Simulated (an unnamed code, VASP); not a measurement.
# One calculation of Pt, two programs

```
CELL_PARAMETERS angstrom
-0.19850 1.94527 1.94527
1.94527 -0.19850 1.94527
1.94527 1.94527 -0.19850
ATOMIC_POSITIONS crystal
Pt 0.00000 0.00000 0.00000
```

Change from the starting cell: equal engineering shear yz, xz and xy -0.1000, equal normal strain along x, y and z +0.0300.

Alike in both runs: task single point; functional PBE; k mesh 20 × 20 × 20; occupations gaussian, width 0.15 eV; no spin polarisation.

```csv
,VASP,unnamed code
version,VASP 6.6.1,unnamed code
potentials or method,"VASP PAW PBE potentials, release 64 (Pt)","scalar-relativistic, plane waves, PAW"
plane-wave cutoff (eV),520,420
valence electrons in the cell,10,18
```

|  | VASP | unnamed code | unnamed code less VASP |
| --- | --- | --- | --- |
| gap on the k mesh at the Fermi level (eV) | none | none | - |
| pressure (GPa) | -12.2 | -11.9 | +0.33 |
| traceless stress, the component that is largest in VASP (GPa) | 4.18 | 4.22 | +0.044 |

A gap of «none» marks a metal or a gap that the smearing closes. With one functional, cell and mesh, what is left measures potentials, basis and numerics. VASP's potentials hold 10 valence electrons a cell and the unnamed code's 18, so a difference there can come from the potentials and not from the codes.

Neither program's run includes spin-orbit coupling.

Time and hardware:

|  | VASP | unnamed code |
| --- | --- | --- |
| wall time | not given | 18 s |
| run on | 1 core | 1 thread |
| processor | Intel Xeon Platinum 8259CL (Skylake/Cascade Lake) | Arm Neoverse N1 |
| launch command | `mpirun -np 1 vasp_std > vasp.out` | `dft run input.yaml --threads 1 --pin off --max-ram 2048MiB --backend cpu --events-out ev --progress --plain --runs-dir out` |

Each time is that of a single run on a host shared with other jobs, which can slow it. A run may also have computed things that aren't shown. The unnamed code was a development build. These times show the scale of the cost.
